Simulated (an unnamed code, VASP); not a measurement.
## Fe2O3: VASP beside the unnamed code

File INCAR:

```
ALGO = Normal
EDIFF = 1E-7
EDIFFG = -0.01
ENCUT = 600
GGA = PS
GGA_COMPAT = F
IBRION = 2
ISIF = 3
ISMEAR = -1
ISPIN = 2
IVDW = 12
KPAR = 4
LASPH = T
LCHARG = F
LMAXMIX = 4
LORBIT = 11
LREAL = F
LWAVE = F
MAGMOM = 3 3 3 3 0 0 0 0 0 0
NELM = 200
NELMIN = 4
NSW = 60
PREC = Accurate
SIGMA = 0.05
```

File KPOINTS:

```
k-points
0
Gamma
  7 7 7
```

File POSCAR:

```
Fe2O3
1.0
    2.5190000000      1.4543453281      4.5906666667
   -2.5190000000      1.4543453281      4.5906666667
    0.0000000000     -2.9086906562      4.5906666667
Fe O
4 6
Direct
    0.3553000000      0.3553000000      0.3553000000
    0.1447000000      0.1447000000      0.1447000000
    0.6447000000      0.6447000000      0.6447000000
    0.8553000000      0.8553000000      0.8553000000
    0.5559000000      0.2500000000      0.9441000000
    0.2500000000      0.9441000000      0.5559000000
    0.9441000000      0.5559000000      0.2500000000
    0.4441000000      0.7500000000      0.0559000000
    0.7500000000      0.0559000000      0.4441000000
    0.0559000000      0.4441000000      0.7500000000
```

Contents of input.yaml:

```yaml
crystal:
  lattice:
    - [2.519, 1.4543453281, 4.5906666667]
    - [-2.519, 1.4543453281, 4.5906666667]
    - [0.0, -2.9086906562, 4.5906666667]
  atoms:
    - { symbol: Fe, position: [0.3553, 0.3553, 0.3553], spin: 3.0 }
    - { symbol: Fe, position: [0.1447, 0.1447, 0.1447], spin: 3.0 }
    - { symbol: Fe, position: [0.6447, 0.6447, 0.6447], spin: 3.0 }
    - { symbol: Fe, position: [0.8553, 0.8553, 0.8553], spin: 3.0 }
    - { symbol: O, position: [0.5559, 0.25, 0.9441] }
    - { symbol: O, position: [0.25, 0.9441, 0.5559] }
    - { symbol: O, position: [0.9441, 0.5559, 0.25] }
    - { symbol: O, position: [0.4441, 0.75, 0.0559] }
    - { symbol: O, position: [0.75, 0.0559, 0.4441] }
    - { symbol: O, position: [0.0559, 0.4441, 0.75] }
hamiltonian:
  xc: pbesol
  pseudopotentials: { kind: paw }
  dispersion: d3bj
magnetization:
  spin_polarized: true
kpoints:
  mp_grid: { grid: [7, 7, 7] }
scf:
  occupations: { method: fermi_dirac, width: 0.05 }
output:
  forces: true
  stress: true
relax:
  f_tol: 0.01
  max_steps: 40
  cell: { stress_tol: 0.05 }
```

Alike in both runs: task relaxation of cell and atoms; functional PBEsol; dispersion D3(BJ); k mesh 7 × 7 × 7; occupations fermi-dirac, width 0.05 eV; collinear spin.

```csv
,VASP,unnamed code
version,VASP 6.6.1,unnamed code
potentials or method,"VASP PAW PBE potentials, release 64 (Fe, O)",unnamed-code PAW
plane-wave cutoff (eV),600,420
valence electrons in the cell,68,100
```

```csv
,VASP,unnamed code,unnamed code less VASP
net moment per atom (μB),0.40,0.40,0.000
size of the moment on the site where the two differ most (μB),0.94,0.85,-0.085
relaxed volume (Å³/atom),8.37,8.31,-0.053
relaxed length of the cell vector where the two differ most in proportion (Å),5.157,5.149,-0.0086
```

VASP's potentials were made for PBE, not for PBEsol. Site moments also hang on the region over which each program counts them. VASP's potentials hold 68 valence electrons a cell and the unnamed code's 100, so a difference there can come from the potentials and not from the codes.

Noted on VASP's run: the volume moved by over 15 %. Noted on the unnamed code's run: Pulay correction over one GPa; the volume moved by over 15 %; the plane-wave basis is chosen anew once the cell has moved, so the energies of steps on either side of that aren't comparable.

Time and hardware:

- unnamed code: 188 s of wall time on 4 threads of an Intel Xeon at 2.7 GHz, started by `dft run input.yaml --threads 4 --pin off --max-ram 11264MiB --backend cpu --events-out ev --progress --plain --runs-dir out`.

Each time is that of a single run on a host shared with other jobs, which can slow it. The unnamed code's time covers its whole relaxation, of 11 steps. The unnamed code was a development build. These times show the scale of the cost.
